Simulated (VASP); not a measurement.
Input of a VASP 6.6.1 run:

INCAR

```
ALGO = Normal
DIPOL = 0.5 0.5 0.292
EDIFF = 1E-6
ENCUT = 520
GGA = PE
GGA_COMPAT = False
IDIPOL = 3
ISIF = 2
ISMEAR = -1
LASPH = True
LCHARG = True
LDIPOL = True
LELF = True
LREAL = False
LVACPOTAV = True
LVHAR = True
LWAVE = False
NBANDS = 19
NELM = 120
NELMDL = -8
PREC = Accurate
SIGMA = 0.02
```

Contents of KPOINTS:

```
k-points
0
Gamma
  5 5 1
```

POSCAR

```
ZrTeO
1.0
    3.4872519780      0.0000000000      0.0000000000
   -1.7436259890      3.0200488024      0.0000000000
    0.0000000000      0.0000000000     30.8065654408
Zr O Te
1 1 1
Direct
    0.3333333333      0.6666666667      0.3059019100
    0.6666666667      0.3333333333      0.3330378507
    0.6666666667      0.3333333333      0.2374967915
```

Potentials or basis: VASP PAW PBE potentials, release 64 (Zr_sv, O, Te).

Command:

```console
$ cat potpaw_PBE.64/Zr_sv/POTCAR potpaw_PBE.64/O/POTCAR potpaw_PBE.64/Te/POTCAR > POTCAR
$ mpirun -np 1 vasp_std > vasp.out
```

Estimate the largest force.

0.432 eV/Å.

Predict the band gap on the k mesh.

zero (bands 12 and 13 overlap by 0.03 eV).

Forces on the atoms (eV/Å):
```
Zr   0.000  0.000  0.429
O    0.000  0.000  0.003
Te   0.000  0.000 -0.432
```

Caveat: the k points lie up to 0.42 Å⁻¹ apart; spin-orbit coupling is left out, which moves the levels of the heavy elements.

Run time: the PBE single point behind this (3 atoms in its input) took 2.8 min (wall time) on one MPI rank of Intel Xeon 8481C. The host was shared with other jobs, which can slow a run.
